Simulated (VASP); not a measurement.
# Si4B (I4/mmm) in VASP: single point with PBE

Aim: the single point of Si4B with PBE.

All numbers are computed with VASP 6.6.1; they aren't measurements. Logs are shortened: lines on timing, memory, paths and dates and some standing lists are left out, and cuts for length are marked.

### 1 The cell of the first run

It takes space group I4/mmm (No. 139, tetragonal). The conventional cell has a = 2.783 Å, b = 2.783 Å, c = 16.361 Å, α = 90.00°, β = 90.00°, γ = 90.00°. Within 3.1 Å of Si (site symmetry 4mm) lie 4 B at 2.33 Å and 9 Si at 2.49 to 2.78 Å. Si (site symmetry 4mm) has 12 Si at 2.67 to 2.78 Å and 1 B at 3.19 Å within 3.5 Å. Within 3.2 Å of B (site symmetry 4/mmm) lie 10 Si at 2.33 to 3.19 Å and 4 B at 2.78 Å.

The cell was generated, and may not be a known phase.

### 2 Single point, PBE

INCAR reads:

```
SYSTEM = Si4B
ALGO = Normal
EDIFF = 1E-6
ENCUT = 500
GGA = PE
GGA_COMPAT = .False.
ISIF = 2
ISMEAR = 0
LASPH = .True.
LCHARG = .False.
LREAL = .False.
LWAVE = .False.
NBANDS = 18
NELM = 120
PREC = Accurate
SIGMA = 0.2
```

KPOINTS reads:

```
k-points
0
Gamma
  7 7 7
  0 0 0
```

POSCAR reads:

```
Si4B
1.0
   -1.3913775007      1.3913775007      8.1805729591
    1.3913775007     -1.3913775007      8.1805729591
    1.3913775007      1.3913775007     -8.1805729591
Si B
4 1
Direct
    0.4240005680      0.4240005680      0.0000000000
    0.8051432271      0.8051432271      0.0000000000
    0.1948567729      0.1948567729      0.0000000000
    0.5759994320      0.5759994320      0.0000000000
    0.0000000000      0.0000000000      0.0000000000
```

Potentials or basis: VASP PAW PBE potentials, release 64 (Si, B).

The run is started by

```sh
$ cat potpaw_PBE.64/Si/POTCAR potpaw_PBE.64/B/POTCAR > POTCAR
$ mpirun -np 1 vasp_std > vasp.out
```

OUTCAR:

```text
SYSTEM = Si4B
   EDIFF = 1E-6
   ENCUT = 500
   GGA = PE
   ISIF = 2
   ISMEAR = 0
   LASPH = .True.
   LREAL = .False.
   NELM = 120
   PREC = Accurate

 ion  position               nearest neighbor table
   1  0.424  0.424  0.000-   5 2.33   5 2.33   5 2.33   5 2.33   4 2.49   2 2.77   2 2.77   2 2.77
                             2 2.77
   2  0.805  0.805  0.000-   3 2.67   3 2.67   3 2.67   3 2.67   1 2.77   1 2.77   1 2.77   1 2.77

   3  0.195  0.195  0.000-   2 2.67   2 2.67   2 2.67   2 2.67   4 2.77   4 2.77   4 2.77   4 2.77

   4  0.576  0.576  0.000-   5 2.33   5 2.33   5 2.33   5 2.33   1 2.49   3 2.77   3 2.77   3 2.77
                             3 2.77
   5  0.000  0.000  0.000-   4 2.33   4 2.33   4 2.33   1 2.33   1 2.33   1 2.33   4 2.33   1 2.33

  LATTYP: Found a body centered tetragonal cell.
 ALAT       =     2.7827550014
 C/A-ratio  =     5.8794776795

  Lattice vectors:

 A1 = (  -1.3913775007,   1.3913775007,   8.1805729591)
 A2 = (   1.3913775007,  -1.3913775007,   8.1805729591)
 A3 = (   1.3913775007,   1.3913775007,  -8.1805729591)

Analysis of symmetry for initial positions (statically):
=====================================================================
 Subroutine PRICEL returns:
 Original cell was already a primitive cell.

 Routine SETGRP: Setting up the symmetry group for a
 body centered tetragonal supercell.

 Subroutine GETGRP returns: Found 16 space group operations
 (whereof 16 operations were pure point group operations)
 out of a pool of 16 trial point group operations.

The static configuration has the point symmetry D_4h.

Analysis of symmetry for dynamics (positions and initial velocities):
=====================================================================
 Subroutine PRICEL returns:
 Original cell was already a primitive cell.

 Routine SETGRP: Setting up the symmetry group for a
 body centered tetragonal supercell.

 Subroutine GETGRP returns: Found 16 space group operations
 (whereof 16 operations were pure point group operations)
 out of a pool of 16 trial point group operations.

The dynamic configuration has the point symmetry D_4h.

 Subroutine INISYM returns: Found 16 space group operations
 (whereof 16 operations are pure point group operations),
 and found     1 'primitive' translations

----------------------------------------------------------------------------------------

                                     Primitive cell
[... 95 lines left out ...]
   ENCUT  =  500.0 eV  36.75 Ry    6.06 a.u.  15.34 15.34 15.34*2*pi/ulx,y,z
   NELM   =    120;   NELMIN=  2; NELMDL= -5     # of ELM steps
   EDIFF  = 0.1E-05   stopping-criterion for ELM
   LREAL  =      F    real-space projection
   EDIFFG = 0.1E-04   stopping-criterion for IOM
   NSW    =      0    number of steps for IOM
   IBRION =     -1    ionic relax: 0-MD 1-quasi-New 2-CG
   NFREE  =      0    steps in history (QN), initial steepest desc. (CG)
   ISIF   =      2    stress and relaxation
   ISYM   =      2    0-nonsym 1-usesym 2-fastsym
   POTIM  = 0.5000    time-step for ionic-motion
   TEBEG  =    0.0;   TEEND  =   0.0 temperature during run
   PSTRESS=    0.0 pullay stress
   NELECT =      19.0000    total number of electrons
   NUPDOWN=      -1.0000    fix difference up-down
   EMIN   =  10.00;   EMAX   =-10.00  energy-range for DOS
   EFERMI =   0.00;   METHOD = LEGACY
   ISMEAR =     0;   SIGMA  =   0.20  broadening in eV -4-tet -1-fermi 0-gaus
   EFERMI_NEDOS =   21; number of points for ismear=-14 and -15
   IALGO  =     38    algorithm
   IMIX   =      4    mixing-type and parameters
     AMIX     =   0.40;   BMIX     =  1.00
     AMIX_MAG =   1.60;   BMIX_MAG =  1.00
  volume/ion in A,a.u.               =      12.67        85.50
  Fermi-wavevector in a.u.,A,eV,Ry     =   1.095843  2.070842 16.338839  1.200871
  Thomas-Fermi vector in A             =   2.232174
   LORBIT       =      0    0 simple, 1 ext, 2 COOP (PROOUT), +10 PAW based schemes
   GGA     = PE    functional components
   LHFCALC =     F    Hartree Fock is set to
   AEXX    =    0.0000 exact exchange contribution
   IVDW    =     0    specifies the selected vdW correction
   LEPSILON=     F    determine dielectric tensor
   LRPA    =     F    only Hartree local field effects (RPA)
 non-spin polarized calculation
 Gauss-broadening in eV      SIGMA  =   0.20
  energy-cutoff  :      500.00
  volume of cell :       63.35
 maximum number of plane-waves:      1628
 NGX is ok and might be reduce to    64
   NGX = 31   NGY = 31   NGZ = 31

 number of electron      19.0000000 magnetization

 Free energy of the ion-electron system (eV)
  ---------------------------------------------------
  ext. energy  EPLUGINS =         0.00000000
  ---------------------------------------------------
  free energy    TOTEN  =       -24.75465924 eV

  energy without entropy =      -24.72116775  energy(sigma->0) =      -24.73791349

 E-fermi :  10.0845     XC(G=0): -11.4077

 val. band max:       10.0777097681   @ k =  -0.4286  -0.4286   0.2857
 cond. band min:      10.1149017062   @ k =   0.1429   0.1429   0.1429
 fundamental gap:      0.0371919381
 Fermi energy:        10.0844561406

 k-point     1 :       0.0000    0.0000    0.0000
  band No.  band energies     occupation
      1      -4.8723      2.00000
      2      -2.8320      2.00000
      3      -2.2004      2.00000
      4       3.6712      2.00000
      5       3.6859      2.00000
      6      10.4458      0.01061
[... 481 lines left out ...]
      5       4.7745      2.00000
      6       4.9747      2.00000
[... 10 lines left out ...]
     17      14.5492      0.00000
     18      14.9482      0.00000

 [... further k-points ...]
[... 5 lines left out ...]
  --------------------------------------------------------------------------------------
  -------------------------------------------------------------------------------------
  Total       -0.1255678     -0.1255678     -0.0254395      0.0000000     -0.0000000      0.0000000
  in kB       -3.1758145     -3.1758145     -0.6434054      0.0000000     -0.0000000      0.0000000
  external PRESSURE =      -2.3316782 kB  Pullay stress =       0.0000000 kB

 VOLUME and BASIS-vectors are now :
 -----------------------------------------------------------------------------
  energy-cutoff  :      500.00
  volume of cell :       63.35
      direct lattice vectors                 reciprocal lattice vectors
    -1.391377501  1.391377501  8.180572959     0.000000000  0.359356106  0.061120413
     1.391377501 -1.391377501  8.180572959     0.359356106  0.000000000  0.061120413
     1.391377501  1.391377501 -8.180572959     0.359356106  0.359356106  0.000000000

 POSITION                                       TOTAL-FORCE (eV/Angst)
 -----------------------------------------------------------------------------------
      0.00000      0.00000      6.93714         0.000000      0.000000      0.036800
      0.00000      0.00000     13.17307         0.000000      0.000000     -0.007959
      0.00000      0.00000      3.18808        -0.000000     -0.000000      0.007959
      0.00000      0.00000      9.42401        -0.000000     -0.000000     -0.036800
      0.00000      0.00000      0.00000         0.000000      0.000000      0.000000
 -----------------------------------------------------------------------------------
    total drift:                               -0.000000      0.000000     -0.000000

  FREE ENERGIE OF THE ION-ELECTRON SYSTEM (eV)
  ---------------------------------------------------
  free  energy   TOTEN  =       -24.7546592402 eV

  energy  without entropy=      -24.7211677494  energy(sigma->0) =      -24.73791349
```

Wall time 6.2 min (1 thread of Intel Xeon 8481C, shared host); peak memory 0.51 GiB.

What came out:

```yaml
Free_energy: -24.7547 eV
Pressure: -0.2 GPa
Largest_force: 0.037 eV/Å
Band_gap_on_the_k_mesh: zero (an odd number of electrons rules out a gap without spin polarisation)
```

Forces on the atoms (eV/Å):
```
Si   0.000  0.000  0.037
Si   0.000  0.000 -0.008
Si   0.000  0.000  0.008
Si   0.000  0.000 -0.037
B    0.000  0.000  0.000
```

Caveat: an odd number of electrons without spin polarisation forces a metal; a magnetic or distorted state may lie lower.

The gap in the log of VASP goes by the Fermi energy; the results here count the filled bands.